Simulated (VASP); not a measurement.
BP, 2 atoms in the cell. The structure is tetragonal, space group I-4m2 (No. 119). Conventional cell: a = 3.219 Å, b = 3.219 Å, c = 4.503 Å, α = 90.00°, β = 90.00°, γ = 90.00°. B (site symmetry -4m2) has 4 P at 1.96 Å within 2.6 Å. Within 2.6 Å of P (site symmetry -4m2) lie 4 B at 1.96 Å.  This cell differs from its parent crystal: strained cell.

* Program: VASP 6.6.1
* Task: relaxation of the atoms
* Functional: PBE
* Potentials or basis: VASP PAW PBE potentials, release 64 (B, P)
* Cutoff: 450 eV
* k mesh: 8 × 8 × 8
* Occupations: gaussian, width 0.02 eV
* Spin: no spin polarisation
* Dipole correction: no
* Further INCAR settings: ALGO = Normal; EDIFF = 1e-07; IBRION = 2; EDIFFG = -0.002; NSW = 60

Potentials or basis: VASP PAW PBE potentials, release 64 (B, P).

Launch:

```console
$ cat potpaw_PBE.64/B/POTCAR potpaw_PBE.64/P/POTCAR > POTCAR
$ mpirun -np 1 vasp_std > vasp.out
```

Hardware: 1 thread of Intel(R) Xeon(R) Processor (Emerald Rapids), with other jobs on the host.

Question: Estimate the wall time of this run.

Answer: Wall time 6.2 s on 1 thread of Intel(R) Xeon(R) Processor (Emerald Rapids), with other jobs on the host, peak memory 0.13 GiB. Counts: scf iterations 13, k points 59, ion steps 1.
